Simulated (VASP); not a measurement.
Here is a VASP 6.6.1 calculation.

Contents of INCAR:

```
SYSTEM = CsRe3
PREC = Accurate ; ENCUT = 600
EDIFF = 1E-7 ; ISMEAR = 0
SIGMA = 0.1 ; LREAL = .False.
LASPH = .True. ; NELM = 80
ALGO = Normal ; ISIF = 3
LWAVE = .False. ; LCHARG = .False.
GGA = PE ; IBRION = 2
NSW = 90 ; EDIFFG = -0.04
```

File KPOINTS:

```
regular mesh
0
Gamma
  4 4 6
  0 0 0
```

The input POSCAR:

```
CsRe3
1.0
    4.8634506972      0.0000000000      0.0000000000
    0.0000000000      4.8634506972      0.0000000000
    0.0000000000      0.0000000000      3.0129698303
Cs Re
1 3
Direct
    0.0000000000      0.0000000000      0.0000000000
    0.0000000000      0.5000000000      0.5000000000
    0.5000000000      0.0000000000      0.5000000000
    0.5000000000      0.5000000000      0.0000000000
```

Potentials or basis: VASP PAW PBE potentials, release 64 (Cs_sv, Re).

The run is started by

```sh
$ cat potpaw_PBE.64/Cs_sv/POTCAR potpaw_PBE.64/Re/POTCAR > POTCAR
$ mpirun -np 1 vasp_std > vasp.out
```

Question: What does it give for the relaxed cell?

Answer: a = 4.933 Å, b = 4.933 Å, c = 2.966 Å, α = 90.00°, β = 90.00°, γ = 90.00°.

Question: Estimate the space group after relaxing (to 0.1 Å).

Answer: P4/mmm (No. 123).

Stress tensor (GPa, compression positive):
```
-0.16  0.00  0.00
 0.00 -0.16  0.00
 0.00  0.00  0.04
```

The PBE cell relaxation behind this (4 atoms in its input) took 8.3 min of wall time on one MPI rank of Intel Xeon 8259CL. The host was shared with other jobs.
